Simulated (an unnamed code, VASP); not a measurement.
## Two plane-wave programs on TaN

```
Ta N
1.0
    -0.25553    2.04791    2.04791
     2.04791   -0.25553    2.04791
     2.04791    2.04791   -0.25553
Ta N
1 1
Direct
  0.50000 0.50000 0.50000
  0.00000 0.00000 0.00000
```

Alike in both runs: task single point; functional PBEsol; k mesh 20 × 20 × 20; occupations gaussian, width 0.15 eV; no spin polarisation.

|  | VASP | unnamed code |
| --- | --- | --- |
| version | VASP 6.6.1 | unnamed code |
| potentials or method | VASP PAW PBE potentials, release 64 (Ta_sv_GW, N) | scalar-relativistic, plane waves, PAW |
| plane-wave cutoff (eV) | 700 | 520 |
| valence electrons in the cell | 18 | 18 |

|  | VASP | unnamed code | unnamed code less VASP |
| --- | --- | --- | --- |
| gap on the k mesh at the Fermi level (eV) | none | none | - |
| pressure (GPa) | 11.1 | 10.8 | -0.32 |
| traceless stress, the component that is largest in VASP (GPa) | 11.30 | 11.39 | +0.089 |

VASP's potentials were made for PBE, not for PBEsol, and the unnamed code warns of the same on its side. A gap of «none» marks a metal or a gap that the smearing closes. The functional is the same, so the differences come from potentials, cutoffs and numerics.

Spin-orbit coupling is off throughout.

How long it took:

- unnamed code: 5.2 s of wall time on 1 thread of an AMD EPYC 9R45 (Zen 5), started by `dft run input.yaml --threads 1 --pin off --max-ram 2048MiB --backend cpu --events-out ev --progress --plain --runs-dir out`.

Each run was timed once on a host shared with other jobs, which can slow it. A run may also have computed things that aren't shown. The unnamed code was a development build.
